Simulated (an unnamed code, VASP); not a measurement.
ZnO in VASP and in the unnamed code

```
Zn O
1.0
     2.97686    0.00000    0.00000
    -1.48843    2.57804    0.00000
     0.00000    0.00000    5.12563
Zn O
2 2
Cartesian
  0.0000 0.0000 0.0000
  0.0000 0.0000 2.5628
  0.0000 1.7187 1.2814
  1.4884 0.8593 3.8442
```

Alike in both runs: task single point; functional r2SCAN; k mesh 6 × 6 × 4; no spin polarisation.

```csv
,VASP,unnamed code
version,VASP 6.6.1,unnamed code
potentials or method,"VASP PAW PBE potentials, release 64 (Zn, O)","plane waves, PAW"
plane-wave cutoff (eV),660,500
occupations,"gaussian, width 0.01 eV",fixed
valence electrons in the cell,36,36
```

VASP gave:

* gap on the k mesh at the Fermi level (eV): 1.34

Q: Estimate the unnamed code's values.

A: gap on the k mesh at the Fermi level (eV): 1.36.

VASP's potentials were made for PBE, not for r2SCAN.

Cost of the runs:

- unnamed code: 8.7 s of wall time on 4 threads of an Arm Neoverse N1, started by `dft run input.yaml --threads 4 --pin off --max-ram 3686MiB --backend cpu --events-out ev --progress --plain --runs-dir out`.

Each run was timed once on a host shared with other jobs, which can slow it. A run may also have computed things that aren't shown. The unnamed code was a development build. These times show the scale of the cost.
